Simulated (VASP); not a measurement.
# InP in VASP: further runs

Runs on InP. Level: LDA. Tasks: single point.

Everything below comes from runs of VASP 6.6.1. Logs are shortened: lines on timing, memory, paths and dates and some standing lists are left out, and cuts for length are marked.

### Step 1. The cell of the first run

The cell holds a slab with vacuum, 2 atoms: a = 4.012 Å, b = 4.012 Å, c = 28.000 Å, α = 90.00°, β = 90.00°, γ = 120.00°.

### Step 2. Single point, LDA

The input, INCAR:

```
SYSTEM = InP
PREC = Accurate
ENCUT = 400
EDIFF = 1E-6
ISMEAR = 0
SIGMA = 0.02
LREAL = .False.
LASPH = .True.
NELM = 120
ALGO = Normal
ISIF = 2
LWAVE = .False.
LCHARG = .False.
LDIPOL = .True.
IDIPOL = 3
DIPOL = 0.5 0.5 0.500
GGA = CA
NBANDS = 16
GGA_COMPAT = .False.
NELMDL = -8
```

The input, KPOINTS:

```
regular mesh
0
Gamma
  9 9 1
  0 0 0
```

The input, POSCAR:

```
InP
1.0
    4.0120000000      0.0000000000      0.0000000000
   -2.0060000000      3.4744939200      0.0000000000
    0.0000000000      0.0000000000     28.0000000000
In P
1 1
Direct
    0.3333333333      0.6666666667      0.5127500000
    0.6666666667      0.3333333333      0.4872500000
```

Potentials or basis: VASP PAW LDA potentials, release 64 (In_d, P).

Command:

```sh
$ cat potpaw_LDA.64/In_d/POTCAR potpaw_LDA.64/P/POTCAR > POTCAR
$ mpirun -np 1 vasp_std > vasp.out
```

OUTCAR:

```text
SYSTEM = InP
   PREC = Accurate
   ENCUT = 400
   EDIFF = 1E-6
   ISMEAR = 0
   LREAL = .False.
   LASPH = .True.
   NELM = 120
   ISIF = 2
   GGA = CA
   NELMDL = -8

 ion  position               nearest neighbor table
   1  0.333  0.667  0.513-   2 2.42   2 2.42   2 2.42
   2  0.667  0.333  0.487-   1 2.42   1 2.42   1 2.42

  LATTYP: Found a hexagonal cell.
 ALAT       =     4.0120000000
 C/A-ratio  =     6.9790628116

  Lattice vectors:

 A1 = (   4.0120000000,   0.0000000000,   0.0000000000)
 A2 = (  -2.0060000000,   3.4744939200,   0.0000000000)
 A3 = (   0.0000000000,   0.0000000000,  28.0000000000)

Analysis of symmetry for initial positions (statically):
=====================================================================
 Subroutine PRICEL returns:
 Original cell was already a primitive cell.

 Routine SETGRP: Setting up the symmetry group for a
 hexagonal supercell.

 Subroutine GETGRP returns: Found  6 space group operations
 (whereof  6 operations were pure point group operations)
 out of a pool of 24 trial point group operations.

The static configuration has the point symmetry C_3v.

Analysis of symmetry for dynamics (positions and initial velocities):
=====================================================================
 Subroutine PRICEL returns:
 Original cell was already a primitive cell.

 Routine SETGRP: Setting up the symmetry group for a
 hexagonal supercell.

 Subroutine GETGRP returns: Found  6 space group operations
 (whereof  6 operations were pure point group operations)
 out of a pool of 24 trial point group operations.

The dynamic configuration has the point symmetry C_3v.

 Subroutine INISYM returns: Found  6 space group operations
 (whereof  6 operations are pure point group operations),
 and found     1 'primitive' translations

----------------------------------------------------------------------------------------

                                     Primitive cell

  volume of cell :     390.3107

  direct lattice vectors                    reciprocal lattice vectors
     4.012000000  0.000000000  0.000000000     0.249252243  0.143905850  0.000000000
    -2.006000000  3.474493920  0.000000000     0.000000000  0.287811699  0.000000000
     0.000000000  0.000000000 28.000000000     0.000000000  0.000000000  0.035714286

  length of vectors
     4.012000000  4.012000000 28.000000000     0.287811699  0.287811699  0.035714286

  position of ions in fractional coordinates (direct lattice)
     0.333333333  0.666666667  0.512750000
     0.666666667  0.333333333  0.487250000

  ion indices of the primitive-cell ions
   primitive index   ion index
                 1           1
                 2           2

----------------------------------------------------------------------------------------

 KPOINTS: regular mesh

Automatic generation of k-mesh.
 Grid dimensions read from file:
 generate k-points for:    9    9    1

 Generating k-lattice:

  Cartesian coordinates                     Fractional coordinates (reciprocal lattice)
     0.027694694  0.015989539  0.000000000     0.111111111  0.000000000  0.000000000
     0.000000000  0.031979078  0.000000000     0.000000000  0.111111111  0.000000000
     0.000000000  0.000000000  0.035714286     0.000000000  0.000000000  1.000000000

  Length of vectors
     0.031979078  0.031979078  0.035714286

  Shift w.r.t. Gamma in fractional coordinates (k-lattice)
     0.000000000  0.000000000  0.000000000

 Subroutine IBZKPT returns following result:
 ===========================================

 Found     12 irreducible k-points:

 Following reciprocal coordinates:
            Coordinates               Weight
  0.000000  0.000000  0.000000      1.000000
  0.111111  0.000000  0.000000      6.000000
  0.222222  0.000000  0.000000      6.000000
  0.333333 -0.000000  0.000000      6.000000
  0.444444  0.000000  0.000000      6.000000
  0.111111  0.111111  0.000000      6.000000
  0.222222  0.111111  0.000000     12.000000
  0.333333  0.111111  0.000000     12.000000
  0.444444  0.111111  0.000000      6.000000
  0.222222  0.222222  0.000000      6.000000
  0.333333  0.222222  0.000000     12.000000
  0.333333  0.333333  0.000000      2.000000
   k-points           NKPTS =     12   k-points in BZ     NKDIM =     12   number of bands    NBANDS=     16
   number of dos      NEDOS =    301   number of ions     NIONS =      2
   total plane-waves  NPLWV = 150528
   dimension x,y,z NGX =    28 NGY =   28 NGZ =  192
   dimension x,y,z NGXF=    56 NGYF=   56 NGZF=  384
   ions per type =               1   1
   NGX,Y,Z   is equivalent  to a cutoff of  11.60, 11.60, 11.40 a.u.
   NGXF,Y,Z  is equivalent  to a cutoff of  23.20, 23.20, 22.80 a.u.
 SYSTEM =  InP
   PREC   = accura    normal or accurate (medium, high low for compatibility)
   ISTART =      0    job   : 0-new  1-cont  2-samecut
   ICHARG =      2    charge: 1-file 2-atom 10-const
   ISPIN  =      1    spin polarized calculation?
   LNONCOLLINEAR =      F non collinear calculations
   LSORBIT =      F    spin-orbit coupling
   LASPH  =      T    aspherical Exc in radial PAW
   ENCUT  =  400.0 eV  29.40 Ry    5.42 a.u.   6.54  6.54 45.66*2*pi/ulx,y,z
   NELM   =    120;   NELMIN=  2; NELMDL= -8     # of ELM steps
   EDIFF  = 0.1E-05   stopping-criterion for ELM
   LREAL  =      F    real-space projection
   EDIFFG = 0.1E-04   stopping-criterion for IOM
   NSW    =      0    number of steps for IOM
   IBRION =     -1    ionic relax: 0-MD 1-quasi-New 2-CG
   NFREE  =      0    steps in history (QN), initial steepest desc. (CG)
   ISIF   =      2    stress and relaxation
   ISYM   =      2    0-nonsym 1-usesym 2-fastsym
   POTIM  = 0.5000    time-step for ionic-motion
   TEBEG  =    0.0;   TEEND  =   0.0 temperature during run
   PSTRESS=    0.0 pullay stress
   NELECT =      18.0000    total number of electrons
   NUPDOWN=      -1.0000    fix difference up-down
   EMIN   =  10.00;   EMAX   =-10.00  energy-range for DOS
   EFERMI =   0.00;   METHOD = LEGACY
   ISMEAR =     0;   SIGMA  =   0.02  broadening in eV -4-tet -1-fermi 0-gaus
   EFERMI_NEDOS =   21; number of points for ismear=-14 and -15
   IALGO  =     38    algorithm
   IMIX   =      4    mixing-type and parameters
     AMIX     =   0.40;   BMIX     =  1.00
     AMIX_MAG =   1.60;   BMIX_MAG =  1.00
  volume/ion in A,a.u.               =     195.16      1316.97
  Fermi-wavevector in a.u.,A,eV,Ry     =   0.587078  1.109416  4.689385  0.344660
  Thomas-Fermi vector in A             =   1.633810
   LORBIT       =      0    0 simple, 1 ext, 2 COOP (PROOUT), +10 PAW based schemes
   GGA     = CA    functional components
   LHFCALC =     F    Hartree Fock is set to
   AEXX    =    0.0000 exact exchange contribution
   IVDW    =     0    specifies the selected vdW correction
   LEPSILON=     F    determine dielectric tensor
   LRPA    =     F    only Hartree local field effects (RPA)
 non-spin polarized calculation
 Gauss-broadening in eV      SIGMA  =   0.02
  energy-cutoff  :      400.00
  volume of cell :      390.31
 maximum number of plane-waves:      7195
 NGX is ok and might be reduce to    28
   NGX = 13   NGY = 13   NGZ = 91

 dipolmoment           0.000000      0.000000      0.000002 electrons x Angstroem

 number of electron      17.9999993 magnetization

 dipolmoment           0.000000      0.000000     -0.103684 electrons x Angstroem

 Free energy of the ion-electron system (eV)
  ---------------------------------------------------
  ext. energy  EPLUGINS =         0.00000000
  ---------------------------------------------------
  free energy    TOTEN  =        -8.45761586 eV

  energy without entropy =       -8.45761586  energy(sigma->0) =       -8.45761586

 E-fermi :  -3.5924     XC(G=0):  -1.6879

 val. band max:       -3.7222521038   @ k =   0.0000   0.0000   0.0000
 cond. band min:      -2.2211902992   @ k =   0.4444   0.1111   0.0000
 fundamental gap:      1.5010618046
 Fermi energy:        -3.5923856871

 k-point     1 :       0.0000    0.0000    0.0000
  band No.  band energies     occupation
      1     -17.9376      2.00000
      2     -17.8353      2.00000
      3     -17.8353      2.00000
      4     -17.6775      2.00000
      5     -17.6775      2.00000
      6     -14.3688      2.00000
[... 8 lines left out ...]
     15       1.4204      0.00000
     16       1.6280      0.00000

 k-point     2 :       0.1111    0.0000    0.0000
  band No.  band energies     occupation
      1     -17.9423      2.00000
      2     -17.8321      2.00000
      3     -17.8270      2.00000
      4     -17.6813      2.00000
      5     -17.6738      2.00000
      6     -14.2410      2.00000
[... 8 lines left out ...]
     15       1.7604      0.00000
     16       1.8379      0.00000

 k-point     3 :       0.2222    0.0000    0.0000
  band No.  band energies     occupation
      1     -17.9636      2.00000
      2     -17.8159      2.00000
      3     -17.8089      2.00000
      4     -17.6898      2.00000
      5     -17.6611      2.00000
      6     -13.8705      2.00000
[... 8 lines left out ...]
     15       2.2479      0.00000
     16       2.5620      0.00000

 k-point     4 :       0.3333   -0.0000    0.0000
  band No.  band energies     occupation
      1     -17.9949      2.00000
      2     -17.7942      2.00000
      3     -17.7938      2.00000
      4     -17.6960      2.00000
      5     -17.6406      2.00000
      6     -13.3189      2.00000
[... 8 lines left out ...]
     15       3.0237      0.00000
     16       3.3659      0.00000
[... 96 lines left out ...]
 k-point    10 :       0.2222    0.2222    0.0000
  band No.  band energies     occupation
      1     -17.9924      2.00000
      2     -17.8044      2.00000
      3     -17.7791      2.00000
      4     -17.6950      2.00000
      5     -17.6421      2.00000
      6     -13.0179      2.00000
[... 8 lines left out ...]
     15       2.7188      0.00000
     16       3.1771      0.00000

 k-point    11 :       0.3333    0.2222    0.0000
  band No.  band energies     occupation
      1     -18.0008      2.00000
      2     -17.7969      2.00000
      3     -17.7739      2.00000
      4     -17.6910      2.00000
      5     -17.6420      2.00000
      6     -12.5639      2.00000
[... 8 lines left out ...]
     15       3.6129      0.00000
     16       3.9096      0.00000

 k-point    12 :       0.3333    0.3333    0.0000
  band No.  band energies     occupation
      1     -17.9980      2.00000
      2     -17.7977      2.00000
      3     -17.7703      2.00000
      4     -17.6845      2.00000
      5     -17.6522      2.00000
      6     -12.3813      2.00000
[... 8 lines left out ...]
     15       3.8950      0.00000
     16       4.5286      0.00000

------------------------ aborting loop because EDIFF is reached ----------------------------------------

 vacuum level on the upper side and lower side of the slab       (xc-potential included)        -0.666         0.652

  FORCE on cell =-STRESS in cart. coord.  units (eV):
  Direction    XX          YY          ZZ          XY          YZ          ZX
  --------------------------------------------------------------------------------------
  -------------------------------------------------------------------------------------
  Total        1.4109067      1.4109067     -0.2521101      0.0000000      0.0000000      0.0000000
  in kB        5.7915975      5.7915975     -1.0348807      0.0000000      0.0000000      0.0000000
  external PRESSURE =       3.5161048 kB  Pullay stress =       0.0000000 kB

 VOLUME and BASIS-vectors are now :
 -----------------------------------------------------------------------------
  energy-cutoff  :      400.00
  volume of cell :      390.31
      direct lattice vectors                 reciprocal lattice vectors
     4.012000000  0.000000000  0.000000000     0.249252243  0.143905850  0.000000000
    -2.006000000  3.474493920  0.000000000     0.000000000  0.287811699  0.000000000
     0.000000000  0.000000000 28.000000000     0.000000000  0.000000000  0.035714286

 POSITION                                       TOTAL-FORCE (eV/Angst)
 -----------------------------------------------------------------------------------
     -0.00000      2.31633     14.35700         0.000000     -0.000000     -0.331979
      2.00600      1.15816     13.64300         0.000000      0.000000      0.331979
 -----------------------------------------------------------------------------------
    total drift:                                0.000000      0.000000     -0.000580

  FREE ENERGIE OF THE ION-ELECTRON SYSTEM (eV)
  ---------------------------------------------------
  free  energy   TOTEN  =        -8.4576158631 eV

  energy  without entropy=       -8.4576158631  energy(sigma->0) =       -8.45761586

 vacuum level on the upper side and lower side of the slab         0.579         1.926
```

It took 2.9 min on 1 thread of Intel Xeon (Emerald Rapids), shared host; peak memory 0.31 GiB.

Results:

* Free energy: -8.4576 eV
* Largest force: 0.332 eV/Å
* Band gap on the k mesh: 1.50 eV (least direct gap 1.56 eV)

Forces on the atoms (eV/Å):
```
In   0.000  0.000 -0.332
P    0.000  0.000  0.332
```

Caveat: spin-orbit coupling is left out, which moves the levels of the heavy elements.

(Part 1 of 2 ends here.)
